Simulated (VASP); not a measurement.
# ZnSe (Stilleite) (Imm2) in VASP: notebook

ZnSe (Stilleite) is run at these levels: PBE, r2SCAN; tasks: single point.

Everything below comes from runs of VASP 6.6.1. Logs are shortened: lines on timing, memory, paths and dates and some standing lists are left out, and cuts for length are marked.

## (1) The cell of the first run

The structure is orthorhombic, space group Imm2 (No. 44). The conventional cell has a = 3.981 Å, b = 4.031 Å, c = 5.665 Å, α = 90.00°, β = 90.00°, γ = 90.00°. Zn (site symmetry mm2) has 4 Se at 2.45 to 2.46 Å within 3.2 Å. Within 3.2 Å of Se (site symmetry mm2) lie 4 Zn at 2.45 to 2.46 Å.

## (2) Single point, PBE (shear xy strain -1.2%)

The input, INCAR:

```
SYSTEM = ZnSe
  ALGO = Normal
  EDIFF = 1E-6
  ENCUT = 520
  GGA = PE
  ISIF = 2
  ISMEAR = -1
  LASPH = .True.
  LCHARG = .False.
  LREAL = .False.
  LWAVE = .False.
  NBANDS = 16
  NELM = 60
  PREC = Accurate
  SIGMA = 0.02
```

The input, KPOINTS:

```
k-points
0
Gamma
  8 8 8
  0 0 0
```

The input, POSCAR:

```
ZnSe
1.0
   -0.0177026542      2.8324246769      2.8324246769
    2.8324246769     -0.0177026542      2.8324246769
    2.8147220227      2.8147220227      0.0000000000
Zn Se
1 1
Direct
   -0.0010593292     -0.0010593292      0.0010593292
    0.2510593292      0.2510593292      0.2489406708
```

Potentials or basis: VASP PAW PBE potentials, release 64 (Zn, Se).

On the command line:

```console
> cat potpaw_PBE.64/Zn/POTCAR potpaw_PBE.64/Se/POTCAR > POTCAR
> mpirun -np 1 vasp_std > vasp.out
```

OUTCAR:

```text
SYSTEM = ZnSe
   EDIFF = 1E-6
   ENCUT = 520
   GGA = PE
   ISIF = 2
   ISMEAR = -1
   LASPH = .True.
   LREAL = .False.
   NELM = 60
   PREC = Accurate

 ion  position               nearest neighbor table
   1  0.999  0.999  0.001-   2 2.45   2 2.45   2 2.46   2 2.46
   2  0.251  0.251  0.249-   1 2.45   1 2.45   1 2.46   1 2.46

  LATTYP: Found a body centered orthorhombic cell.
 ALAT       =     3.9806180588
 B/A-ratio  =     1.0125786163
 C/A-ratio  =     1.4231079873

  Lattice vectors:

 A1 = (   0.0177026542,  -2.8324246769,  -2.8324246769)
 A2 = (  -0.0177026542,   2.8324246769,  -2.8324246769)
 A3 = (   2.8324246769,  -0.0177026542,   2.8324246769)

Analysis of symmetry for initial positions (statically):
=====================================================================
 Subroutine PRICEL returns:
 Original cell was already a primitive cell.

 Routine SETGRP: Setting up the symmetry group for a
 body centered orthorhombic supercell.

 Subroutine GETGRP returns: Found  4 space group operations
 (whereof  4 operations were pure point group operations)
 out of a pool of  8 trial point group operations.

The static configuration has the point symmetry C_2v.

Analysis of symmetry for dynamics (positions and initial velocities):
=====================================================================
 Subroutine PRICEL returns:
 Original cell was already a primitive cell.

 Routine SETGRP: Setting up the symmetry group for a
 body centered orthorhombic supercell.

 Subroutine GETGRP returns: Found  4 space group operations
 (whereof  4 operations were pure point group operations)
 out of a pool of  8 trial point group operations.

The dynamic configuration has the point symmetry C_2v.

 Subroutine INISYM returns: Found  4 space group operations
 (whereof  4 operations are pure point group operations),
 and found     1 'primitive' translations

----------------------------------------------------------------------------------------

                                     Primitive cell

  volume of cell :      45.4452

  direct lattice vectors                    reciprocal lattice vectors
    -0.017702654  2.832424677  2.832424677    -0.175430759  0.175430759  0.176527201
     2.832424677 -0.017702654  2.832424677     0.175430759 -0.175430759  0.176527201
     2.814722023  2.814722023  0.000000000     0.177637435  0.177637435 -0.176527201

  length of vectors
     4.005692510  4.005692510  3.980618059     0.304489335  0.304489335  0.307037407

  position of ions in fractional coordinates (direct lattice)
     0.998940671  0.998940671  0.001059329
     0.251059329  0.251059329  0.248940671

  ion indices of the primitive-cell ions
   primitive index   ion index
                 1           1
                 2           2

----------------------------------------------------------------------------------------

 KPOINTS: k-points

Automatic generation of k-mesh.
 Grid dimensions read from file:
 generate k-points for:    8    8    8

 Generating k-lattice:

  Cartesian coordinates                     Fractional coordinates (reciprocal lattice)
    -0.021928845  0.021928845  0.022065900     0.125000000  0.000000000  0.000000000
     0.021928845 -0.021928845  0.022065900     0.000000000  0.125000000  0.000000000
     0.022204679  0.022204679 -0.022065900     0.000000000  0.000000000  0.125000000

  Length of vectors
     0.038061167  0.038061167  0.038379676

  Shift w.r.t. Gamma in fractional coordinates (k-lattice)
     0.000000000  0.000000000  0.000000000

 Subroutine IBZKPT returns following result:
 ===========================================

 Found     95 irreducible k-points:

 Following reciprocal coordinates:
            Coordinates               Weight
  0.000000  0.000000  0.000000      1.000000
  0.125000  0.000000  0.000000      4.000000
  0.250000  0.000000  0.000000      4.000000
  0.375000 -0.000000  0.000000      4.000000
  0.500000  0.000000  0.000000      2.000000
  0.125000  0.125000  0.000000      2.000000
[... 16 lines left out ...]
  0.125000 -0.000000  0.125000      4.000000
  0.250000  0.000000  0.125000      8.000000
 [... further k-points ...]
   k-points           NKPTS =     95   k-points in BZ     NKDIM =     95   number of bands    NBANDS=     16
   number of dos      NEDOS =    301   number of ions     NIONS =      2
   total plane-waves  NPLWV =  27000
   dimension x,y,z NGX =    30 NGY =   30 NGZ =   30
   dimension x,y,z NGXF=    60 NGYF=   60 NGZF=   60
   ions per type =               1   1
   NGX,Y,Z   is equivalent  to a cutoff of  12.45, 12.45, 12.53 a.u.
   NGXF,Y,Z  is equivalent  to a cutoff of  24.90, 24.90, 25.06 a.u.
 SYSTEM =  ZnSe
   PREC   = accura    normal or accurate (medium, high low for compatibility)
   ISTART =      0    job   : 0-new  1-cont  2-samecut
   ICHARG =      2    charge: 1-file 2-atom 10-const
   ISPIN  =      1    spin polarized calculation?
   LNONCOLLINEAR =      F non collinear calculations
   LSORBIT =      F    spin-orbit coupling
   LASPH  =      T    aspherical Exc in radial PAW
   ENCUT  =  520.0 eV  38.22 Ry    6.18 a.u.   7.45  7.45  7.40*2*pi/ulx,y,z
   NELM   =     60;   NELMIN=  2; NELMDL= -5     # of ELM steps
   EDIFF  = 0.1E-05   stopping-criterion for ELM
   LREAL  =      F    real-space projection
   EDIFFG = 0.1E-04   stopping-criterion for IOM
   NSW    =      0    number of steps for IOM
   IBRION =     -1    ionic relax: 0-MD 1-quasi-New 2-CG
   NFREE  =      0    steps in history (QN), initial steepest desc. (CG)
   ISIF   =      2    stress and relaxation
   ISYM   =      2    0-nonsym 1-usesym 2-fastsym
   POTIM  = 0.5000    time-step for ionic-motion
   TEBEG  =    0.0;   TEEND  =   0.0 temperature during run
   PSTRESS=    0.0 pullay stress
   NELECT =      18.0000    total number of electrons
   NUPDOWN=      -1.0000    fix difference up-down
   EMIN   =  10.00;   EMAX   =-10.00  energy-range for DOS
   EFERMI =   0.00;   METHOD = LEGACY
   ISMEAR =    -1;   SIGMA  =   0.02  broadening in eV -4-tet -1-fermi 0-gaus
   EFERMI_NEDOS =   21; number of points for ismear=-14 and -15
   IALGO  =     38    algorithm
   IMIX   =      4    mixing-type and parameters
     AMIX     =   0.40;   BMIX     =  1.00
     AMIX_MAG =   1.60;   BMIX_MAG =  1.00
  volume/ion in A,a.u.               =      22.72       153.34
  Fermi-wavevector in a.u.,A,eV,Ry     =   1.202273  2.271966 19.666669  1.445459
  Thomas-Fermi vector in A             =   2.338058
   LORBIT       =      0    0 simple, 1 ext, 2 COOP (PROOUT), +10 PAW based schemes
   GGA     = PE    functional components
   LHFCALC =     F    Hartree Fock is set to
   AEXX    =    0.0000 exact exchange contribution
   IVDW    =     0    specifies the selected vdW correction
   LEPSILON=     F    determine dielectric tensor
   LRPA    =     F    only Hartree local field effects (RPA)
 non-spin polarized calculation
  energy-cutoff  :      520.00
  volume of cell :       45.45
 maximum number of plane-waves:      1247
 NGX is ok and might be reduce to    30
   NGX = 15   NGY = 15   NGZ = 15

 number of electron      18.0000009 magnetization

 Free energy of the ion-electron system (eV)
  ---------------------------------------------------
  ext. energy  EPLUGINS =         0.00000000
  ---------------------------------------------------
  free energy    TOTEN  =        -6.01825647 eV

  energy without entropy =       -6.01825647  energy(sigma->0) =       -6.01825647

 E-fermi :   2.0360     XC(G=0):  -9.3287

 val. band max:        1.6624493371   @ k =   0.0000   0.0000   0.0000
 cond. band min:       2.9206965294   @ k =   0.0000   0.0000   0.0000
 fundamental gap:      1.2582471923
 Fermi energy:         2.0359690848

 k-point     1 :       0.0000    0.0000    0.0000
  band No.  band energies     occupation
      1     -11.6424      2.00000
      2      -4.9280      2.00000
      3      -4.9254      2.00000
      4      -4.9225      2.00000
      5      -4.5544      2.00000
      6      -4.5543      2.00000
[... 8 lines left out ...]
     15      13.0889      0.00000
     16      13.0912      0.00000

 k-point     2 :       0.1250    0.0000    0.0000
  band No.  band energies     occupation
      1     -11.5427      2.00000
      2      -4.9203      2.00000
      3      -4.9100      2.00000
      4      -4.9071      2.00000
      5      -4.5559      2.00000
      6      -4.5554      2.00000
[... 8 lines left out ...]
     15      12.3433      0.00000
     16      12.4197      0.00000

 k-point     3 :       0.2500    0.0000    0.0000
  band No.  band energies     occupation
      1     -11.2838      2.00000
      2      -4.8756      2.00000
      3      -4.8730      2.00000
      4      -4.8639      2.00000
      5      -4.5549      2.00000
      6      -4.5535      2.00000
[... 8 lines left out ...]
     15      12.1376      0.00000
     16      12.3779      0.00000

 k-point     4 :       0.3750   -0.0000    0.0000
  band No.  band energies     occupation
      1     -10.9931      2.00000
      2      -4.8463      2.00000
      3      -4.8457      2.00000
      4      -4.6709      2.00000
      5      -4.5451      2.00000
      6      -4.5427      2.00000
[... 8 lines left out ...]
     15      13.1103      0.00000
     16      13.2609      0.00000
[... 324 lines left out ...]
 k-point    22 :       0.0000    0.0000    0.1250
  band No.  band energies     occupation
      1     -11.5402      2.00000
      2      -4.9173      2.00000
      3      -4.9117      2.00000
      4      -4.9083      2.00000
      5      -4.5559      2.00000
      6      -4.5557      2.00000
[... 8 lines left out ...]
     15      12.3063      0.00000
     16      12.4421      0.00000

 k-point    23 :       0.1250   -0.0000    0.1250
  band No.  band energies     occupation
      1     -11.5077      2.00000
      2      -4.9338      2.00000
      3      -4.8953      2.00000
      4      -4.8951      2.00000
      5      -4.5657      2.00000
      6      -4.5473      2.00000
[... 8 lines left out ...]
     15      12.8730      0.00000
     16      13.3097      0.00000

 k-point    24 :       0.2500    0.0000    0.1250
  band No.  band energies     occupation
      1     -11.3017      2.00000
      2      -4.9161      2.00000
      3      -4.8584      2.00000
      4      -4.8546      2.00000
      5      -4.5709      2.00000
      6      -4.5411      2.00000
[... 8 lines left out ...]
     15      13.1747      0.00000
     16      13.7785      0.00000

 [... further k-points ...]
[... 5 lines left out ...]
  --------------------------------------------------------------------------------------
  -------------------------------------------------------------------------------------
  Total        0.6938848      0.6938848      0.6928634      0.1405921      0.0000000      0.0000000
  in kB       24.4630060     24.4630060     24.4269960      4.9565939      0.0000000      0.0000000
  external PRESSURE =      24.4510027 kB  Pullay stress =       0.0000000 kB

 VOLUME and BASIS-vectors are now :
 -----------------------------------------------------------------------------
  energy-cutoff  :      520.00
  volume of cell :       45.45
      direct lattice vectors                 reciprocal lattice vectors
    -0.017702654  2.832424677  2.832424677    -0.175430759  0.175430759  0.176527201
     2.832424677 -0.017702654  2.832424677     0.175430759 -0.175430759  0.176527201
     2.814722023  2.814722023  0.000000000     0.177637435  0.177637435 -0.176527201

 POSITION                                       TOTAL-FORCE (eV/Angst)
 -----------------------------------------------------------------------------------
      2.81472      2.81472      5.65885        -0.000000     -0.000000     -0.004903
      1.40736      1.40736      1.42221         0.000000      0.000000      0.004903
 -----------------------------------------------------------------------------------
    total drift:                               -0.000002     -0.000002      0.000487

  FREE ENERGIE OF THE ION-ELECTRON SYSTEM (eV)
  ---------------------------------------------------
  free  energy   TOTEN  =        -6.0182564665 eV

  energy  without entropy=       -6.0182564665  energy(sigma->0) =       -6.01825647
```

It took 30 s on 1 thread of AMD EPYC 9R45 (Zen 5), shared host; peak memory 0.18 GiB.

Results:

```
Free energy            : -6.0183 eV
Pressure               : 2.4 GPa
Largest force          : 0.005 eV/Å
Band gap on the k mesh : 1.26 eV, direct
```

Forces on the atoms (eV/Å):
```
Zn   0.000  0.000 -0.005
Se   0.000  0.000  0.005
```

Levels at points of the mesh, in eV from the valence-band top:
```
           k point  band 6  band 7  band 8  band 9  band 10  band 11  band 12  band 13
(0.00, 0.00, 0.00)   -6.22   -0.07   -0.04    0.00     1.26     5.69     5.77     5.84
(0.50, 0.00, 0.00)   -6.06   -5.29   -0.90   -0.86     2.56     6.36     6.39     8.55
(0.50, 0.50, 0.00)   -6.04   -4.80   -2.29   -2.16     2.92     3.44    10.71    11.21
(0.00, 0.00, 0.50)   -6.05   -5.26   -0.95   -0.91     2.46     6.30     6.32     8.54
(0.50, 0.00, 0.50)   -6.04   -4.80   -2.23   -2.23     2.94     3.42    10.68    11.22
```

Caveat: the cell differs from its parent crystal (shear xy strain -1.2%).

## (3) Single point, r2SCAN (shear xy strain -1.2%)

POSCAR is that of step 2.

The input, INCAR.step1:

```
PREC     = Accurate       # precision mode
ENCUT    = 520            # plane-wave cutoff, eV
ISMEAR   = 0              # smearing method
SIGMA    = 0.01           # smearing width, eV
LREAL    = False          # projectors in reciprocal space
LASPH    = True           # aspherical terms in the spheres
NELM     = 60             # most SCF steps
NBANDS   = 16             # bands
GGA      = PE             # functional
ALGO     = Normal         # electronic algorithm
EDIFF    = 1E-4           # SCF threshold, eV
LWAVE    = True           # write WAVECAR
LCHARG   = False          # write CHGCAR
```

The input, INCAR.step2:

```
PREC     = Accurate       # precision mode
ENCUT    = 520            # plane-wave cutoff, eV
EDIFF    = 1E-6           # SCF threshold, eV
ISMEAR   = 0              # smearing method
SIGMA    = 0.01           # smearing width, eV
LREAL    = False          # projectors in reciprocal space
LASPH    = True           # aspherical terms in the spheres
NELM     = 60             # most SCF steps
ALGO     = Normal         # electronic algorithm
ISIF     = 2              # what is computed and relaxed
LWAVE    = False          # write WAVECAR
LCHARG   = False          # write CHGCAR
METAGGA  = R2SCAN         # meta-GGA
LMIXTAU  = True         
NBANDS   = 16             # bands
ISTART   = 1
```

The input, KPOINTS:

```
Automatic mesh
0
Gamma
  8 8 8
```

Potentials or basis: VASP PAW PBE potentials, release 64 (Zn, Se).

On the command line:

```console
> cat potpaw_PBE.64/Zn/POTCAR potpaw_PBE.64/Se/POTCAR > POTCAR
> cp INCAR.step1 INCAR
> mpirun -np 1 vasp_std > vasp.out
> cp INCAR.step2 INCAR
> mpirun -np 1 vasp_std > vasp.out
```

Wall time 2.5 min (1 thread of AMD EPYC 9R45 (Zen 5), shared host); peak memory 0.19 GiB.

The run converged. Its results:

- Free energy: -24.9084 eV
- Pressure: 0.1 GPa
- Largest force: 0.004 eV/Å
- Band gap on the k mesh: 1.83 eV, direct

Forces in eV/Å, atoms in the order of the input:
```
Zn   0.000  0.000 -0.004
Se   0.000  0.000  0.004
```

Stress tensor (GPa, compression positive):
```
0.11 0.50 0.00
0.50 0.11 0.00
0.00 0.00 0.11
```

Levels at points of the mesh, in eV from the valence-band top:
| k point | band 6 | band 7 | band 8 | band 9 | band 10 | band 11 | band 12 | band 13 |
| --- | --- | --- | --- | --- | --- | --- | --- | --- |
| (0.00, 0.00, 0.00) | -6.33 | -0.07 | -0.04 | 0.00 | 1.83 | 6.20 | 6.28 | 6.36 |
| (0.50, 0.00, 0.00) | -6.18 | -5.36 | -0.92 | -0.88 | 3.07 | 6.85 | 6.88 | 9.05 |
| (0.50, 0.50, 0.00) | -6.15 | -4.84 | -2.34 | -2.21 | 3.28 | 3.85 | 11.48 | 12.03 |
| (0.00, 0.00, 0.50) | -6.17 | -5.34 | -0.97 | -0.93 | 2.97 | 6.78 | 6.81 | 9.03 |
| (0.50, 0.00, 0.50) | -6.15 | -4.83 | -2.27 | -2.27 | 3.29 | 3.83 | 11.45 | 12.04 |

Caveat: the cell differs from its parent crystal (shear xy strain -1.2%); the PAW data sets were made with another functional, which shifts forces and pressure a little.
